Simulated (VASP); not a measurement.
# Te2W in VASP: single point with PBEsol+D4

Aim: the single point of Te2W with PBEsol+D4.

Everything below comes from runs of VASP 6.6.1. Logs are shortened: lines on timing, memory, paths and dates and some standing lists are left out, and cuts for length are marked.

### Step 1. The cell of the first run

The cell holds a slab with vacuum, 3 atoms: a = 3.464 Å, b = 3.464 Å, c = 25.460 Å, α = 90.00°, β = 90.00°, γ = 120.00°.

### Step 2. Single point, PBEsol+D4

Input file INCAR:

```
ALGO = Normal
DIPOL = 0.5 0.5 0.633
EDIFF = 1E-6
ENCUT = 400
GGA = PS
GGA_COMPAT = False
IDIPOL = 3
ISIF = 2
ISMEAR = 0
IVDW = 13
LASPH = True
LCHARG = False
LDIPOL = True
LREAL = False
LWAVE = False
NBANDS = 20
NELM = 120
NELMDL = -8
PREC = Accurate
SIGMA = 0.04
```

Input file KPOINTS:

```
k-points
0
Gamma
  12 12 1
```

Input file POSCAR:

```
Te2W
1.0
    3.4639827934      0.0000000000      0.0000000000
   -1.7319913967      2.9998970974      0.0000000000
    0.0000000000      0.0000000000     25.4600000000
Te W
2 1
Direct
    0.3333333333      0.6666666667      0.5613805178
    0.3333333333      0.6666666667      0.7043847811
    0.6666666667      0.3333333333      0.6329829240
```

Potentials or basis: VASP PAW PBE potentials, release 64 (Te, W_sv).

Launch:

```sh
> cat potpaw_PBE.64/Te/POTCAR potpaw_PBE.64/W_sv/POTCAR > POTCAR
> mpirun -np 1 vasp_std > vasp.out
```

OUTCAR:

```text
EDIFF = 1E-6
   ENCUT = 400
   GGA = PS
   ISIF = 2
   ISMEAR = 0
   IVDW = 13
   LASPH = True
   LREAL = False
   NELM = 120
   NELMDL = -8
   PREC = Accurate

 ion  position               nearest neighbor table
   1  0.333  0.667  0.561-   3 2.71   3 2.71   3 2.71   2 3.64
   2  0.333  0.667  0.704-   3 2.70   3 2.70   3 2.70   1 3.64
   3  0.667  0.333  0.633-   2 2.70   2 2.70   2 2.70   1 2.71   1 2.71   1 2.71

  LATTYP: Found a hexagonal cell.
 ALAT       =     3.4639827934
 C/A-ratio  =     7.3499210356

  Lattice vectors:

 A1 = (   3.4639827934,   0.0000000000,   0.0000000000)
 A2 = (  -1.7319913967,   2.9998970974,   0.0000000000)
 A3 = (   0.0000000000,   0.0000000000,  25.4600000000)

Analysis of symmetry for initial positions (statically):
=====================================================================
 Subroutine PRICEL returns:
 Original cell was already a primitive cell.

 Routine SETGRP: Setting up the symmetry group for a
 hexagonal supercell.

 Subroutine GETGRP returns: Found  6 space group operations
 (whereof  6 operations were pure point group operations)
 out of a pool of 24 trial point group operations.

The static configuration has the point symmetry C_3v.

Analysis of symmetry for dynamics (positions and initial velocities):
=====================================================================
 Subroutine PRICEL returns:
 Original cell was already a primitive cell.

 Routine SETGRP: Setting up the symmetry group for a
 hexagonal supercell.

 Subroutine GETGRP returns: Found  6 space group operations
 (whereof  6 operations were pure point group operations)
 out of a pool of 24 trial point group operations.

The dynamic configuration has the point symmetry C_3v.

 Subroutine INISYM returns: Found  6 space group operations
 (whereof  6 operations are pure point group operations),
 and found     1 'primitive' translations

----------------------------------------------------------------------------------------

                                     Primitive cell

  volume of cell :     264.5699

  direct lattice vectors                    reciprocal lattice vectors
     3.463982793  0.000000000  0.000000000     0.288685037  0.166672384  0.000000000
    -1.731991397  2.999897097  0.000000000     0.000000000  0.333344767  0.000000000
     0.000000000  0.000000000 25.460000000     0.000000000  0.000000000  0.039277298

  length of vectors
     3.463982793  3.463982793 25.460000000     0.333344767  0.333344767  0.039277298

  position of ions in fractional coordinates (direct lattice)
     0.333333333  0.666666667  0.561380518
     0.333333333  0.666666667  0.704384781
     0.666666667  0.333333333  0.632982924

  ion indices of the primitive-cell ions
   primitive index   ion index
                 1           1
                 2           2
                 3           3

----------------------------------------------------------------------------------------

 KPOINTS: k-points

Automatic generation of k-mesh.
 Grid dimensions read from file:
 generate k-points for:   12   12    1

 Generating k-lattice:

  Cartesian coordinates                     Fractional coordinates (reciprocal lattice)
     0.024057086  0.013889365  0.000000000     0.083333333  0.000000000  0.000000000
     0.000000000  0.027778731  0.000000000     0.000000000  0.083333333  0.000000000
     0.000000000  0.000000000  0.039277298     0.000000000  0.000000000  1.000000000

  Length of vectors
     0.027778731  0.027778731  0.039277298

  Shift w.r.t. Gamma in fractional coordinates (k-lattice)
     0.000000000  0.000000000  0.000000000

 Subroutine IBZKPT returns following result:
 ===========================================

 Found     19 irreducible k-points:

 Following reciprocal coordinates:
            Coordinates               Weight
  0.000000  0.000000  0.000000      1.000000
  0.083333 -0.000000  0.000000      6.000000
  0.166667 -0.000000  0.000000      6.000000
  0.250000 -0.000000  0.000000      6.000000
  0.333333  0.000000  0.000000      6.000000
  0.416667 -0.000000  0.000000      6.000000
[... 11 lines left out ...]
  0.333333  0.250000  0.000000     12.000000
  0.333333  0.333333  0.000000      2.000000
   k-points           NKPTS =     19   k-points in BZ     NKDIM =     19   number of bands    NBANDS=     20
   number of dos      NEDOS =    301   number of ions     NIONS =      3
   total plane-waves  NPLWV =  96768
   dimension x,y,z NGX =    24 NGY =   24 NGZ =  168
   dimension x,y,z NGXF=    48 NGYF=   48 NGZF=  336
   ions per type =               2   1
   NGX,Y,Z   is equivalent  to a cutoff of  11.52, 11.52, 10.97 a.u.
   NGXF,Y,Z  is equivalent  to a cutoff of  23.04, 23.04, 21.94 a.u.
 SYSTEM =  unknown system
   PREC   = accura    normal or accurate (medium, high low for compatibility)
   ISTART =      0    job   : 0-new  1-cont  2-samecut
   ICHARG =      2    charge: 1-file 2-atom 10-const
   ISPIN  =      1    spin polarized calculation?
   LNONCOLLINEAR =      F non collinear calculations
   LSORBIT =      F    spin-orbit coupling
   LASPH  =      T    aspherical Exc in radial PAW
   ENCUT  =  400.0 eV  29.40 Ry    5.42 a.u.   5.65  5.65 41.52*2*pi/ulx,y,z
   NELM   =    120;   NELMIN=  2; NELMDL= -8     # of ELM steps
   EDIFF  = 0.1E-05   stopping-criterion for ELM
   LREAL  =      F    real-space projection
   EDIFFG = 0.1E-04   stopping-criterion for IOM
   NSW    =      0    number of steps for IOM
   IBRION =     -1    ionic relax: 0-MD 1-quasi-New 2-CG
   NFREE  =      0    steps in history (QN), initial steepest desc. (CG)
   ISIF   =      2    stress and relaxation
   ISYM   =      2    0-nonsym 1-usesym 2-fastsym
   POTIM  = 0.5000    time-step for ionic-motion
   TEBEG  =    0.0;   TEEND  =   0.0 temperature during run
   PSTRESS=    0.0 pullay stress
   NELECT =      26.0000    total number of electrons
   NUPDOWN=      -1.0000    fix difference up-down
   EMIN   =  10.00;   EMAX   =-10.00  energy-range for DOS
   EFERMI =   0.00;   METHOD = LEGACY
   ISMEAR =     0;   SIGMA  =   0.04  broadening in eV -4-tet -1-fermi 0-gaus
   EFERMI_NEDOS =   21; number of points for ismear=-14 and -15
   IALGO  =     38    algorithm
   IMIX   =      4    mixing-type and parameters
     AMIX     =   0.40;   BMIX     =  1.00
     AMIX_MAG =   1.60;   BMIX_MAG =  1.00
  volume/ion in A,a.u.               =      88.19       595.14
  Fermi-wavevector in a.u.,A,eV,Ry     =   0.755473  1.427638  7.765388  0.570740
  Thomas-Fermi vector in A             =   1.853376
   LORBIT       =      0    0 simple, 1 ext, 2 COOP (PROOUT), +10 PAW based schemes
   GGA     = PS    functional components
   LHFCALC =     F    Hartree Fock is set to
   AEXX    =    0.0000 exact exchange contribution
   IVDW    =    13    specifies the selected vdW correction
   LEPSILON=     F    determine dielectric tensor
   LRPA    =     F    only Hartree local field effects (RPA)
 non-spin polarized calculation
 Gauss-broadening in eV      SIGMA  =   0.04
  energy-cutoff  :      400.00
  volume of cell :      264.57
 maximum number of plane-waves:      4839
 NGX is ok and might be reduce to    24
   NGX = 11   NGY = 11   NGZ = 83

 dipolmoment           0.000000      0.000000     -0.000000 electrons x Angstroem

 number of electron      25.9999996 magnetization

 dipolmoment           0.000000      0.000000      0.000374 electrons x Angstroem

 Free energy of the ion-electron system (eV)
  ---------------------------------------------------
  ext. energy  EPLUGINS =         0.00000000
  ---------------------------------------------------
  free energy    TOTEN  =       -21.02901800 eV

  energy without entropy =      -21.02901800  energy(sigma->0) =      -21.02901800

 E-fermi :  -0.9488     XC(G=0):  -3.3994

 val. band max:       -1.1859897662   @ k =   0.3333   0.3333   0.0000
 cond. band min:       0.1199560248   @ k =   0.3333   0.3333   0.0000
 fundamental gap:      1.3059457910
 Fermi energy:        -0.9488450710

 k-point     1 :       0.0000    0.0000    0.0000
  band No.  band energies     occupation
      1     -74.9805      2.00000
      2     -39.2469      2.00000
      3     -39.1414      2.00000
      4     -39.1414      2.00000
      5     -14.5139      2.00000
      6     -13.3174      2.00000
[... 12 lines left out ...]
     19       3.1826      0.00000
     20       3.6755      0.00000

 k-point     2 :       0.0833   -0.0000    0.0000
  band No.  band energies     occupation
      1     -74.9802      2.00000
      2     -39.2451      2.00000
      3     -39.1504      2.00000
      4     -39.1435      2.00000
      5     -14.4033      2.00000
      6     -13.2445      2.00000
[... 12 lines left out ...]
     19       3.3087      0.00000
     20       3.8115      0.00000

 k-point     3 :       0.1667   -0.0000    0.0000
  band No.  band energies     occupation
      1     -74.9793      2.00000
      2     -39.2401      2.00000
      3     -39.1747      2.00000
      4     -39.1493      2.00000
      5     -14.0806      2.00000
      6     -13.0320      2.00000
[... 12 lines left out ...]
     19       3.6695      0.00000
     20       4.1516      0.00000

 k-point     4 :       0.2500   -0.0000    0.0000
  band No.  band energies     occupation
      1     -74.9781      2.00000
      2     -39.2333      2.00000
      3     -39.2077      2.00000
      4     -39.1572      2.00000
      5     -13.5767      2.00000
      6     -12.7034      2.00000
[... 314 lines left out ...]
 k-point    18 :       0.3333    0.2500    0.0000
  band No.  band energies     occupation
      1     -74.9753      2.00000
      2     -39.2506      2.00000
      3     -39.2172      2.00000
      4     -39.2107      2.00000
      5     -11.8479      2.00000
      6     -11.6247      2.00000
[... 12 lines left out ...]
     19       4.5480      0.00000
     20       5.8424      0.00000

 k-point    19 :       0.3333    0.3333    0.0000
  band No.  band energies     occupation
      1     -74.9751      2.00000
      2     -39.2406      2.00000
      3     -39.2262      2.00000
      4     -39.2163      2.00000
      5     -11.7196      2.00000
      6     -11.5440      2.00000
[... 12 lines left out ...]
     19       3.9392      0.00000
     20       5.9063      0.00000

------------------------ aborting loop because EDIFF is reached ----------------------------------------

 vacuum level on the upper side and lower side of the slab       (xc-potential included)        -0.005        -0.011

  DFT-D4 for vdW energy calculation

  Edisp (eV):   -0.69543

  FORCE on cell =-STRESS in cart. coord.  units (eV):
  Direction    XX          YY          ZZ          XY          YZ          ZX
  --------------------------------------------------------------------------------------
  -------------------------------------------------------------------------------------
  Total       0.08730     0.08730     0.08731     0.00000     0.00000     0.00000
  in kB       0.52869     0.52869     0.52871     0.00000     0.00000     0.00000
  external pressure =        0.53 kB  Pullay stress =        0.00 kB

 VOLUME and BASIS-vectors are now :
 -----------------------------------------------------------------------------
  energy-cutoff  :      400.00
  volume of cell :      264.57
      direct lattice vectors                 reciprocal lattice vectors
     3.463982793  0.000000000  0.000000000     0.288685037  0.166672384  0.000000000
    -1.731991397  2.999897097  0.000000000     0.000000000  0.333344767  0.000000000
     0.000000000  0.000000000 25.460000000     0.000000000  0.000000000  0.039277298

 POSITION                                       TOTAL-FORCE (eV/Angst)
 -----------------------------------------------------------------------------------
     -0.00000      1.99993     14.29275        -0.000000      0.000000      0.004458
     -0.00000      1.99993     17.93364         0.000000      0.000000      0.058827
      1.73199      0.99997     16.11575        -0.000000      0.000000     -0.063286
 -----------------------------------------------------------------------------------
    total drift:                               -0.000000      0.000000      0.000112

  FREE ENERGIE OF THE ION-ELECTRON SYSTEM (eV)
  ---------------------------------------------------
  free  energy   TOTEN  =       -21.7244499059 eV

  energy  without entropy=      -21.7244499059  energy(sigma->0) =      -21.72444991

 vacuum level on the upper side and lower side of the slab         3.540         3.533
```

Run time: 2.3 min. Hardware: 1 thread of Intel Xeon 8481C, shared host; peak memory 0.32 GiB.

What came out:

- Free energy: -21.7244 eV
- Largest force: 0.063 eV/Å
- Band gap on the k mesh: 1.31 eV
- Dispersion energy per atom: -0.232 eV

Forces in eV/Å, atoms in the order of the input:
```
Te   0.000  0.000  0.004
Te   0.000  0.000  0.059
W    0.000  0.000 -0.063
```

Caveat: the PAW data sets were made with another functional, which shifts forces and pressure a little; spin-orbit coupling is left out, which moves the levels of the heavy elements.
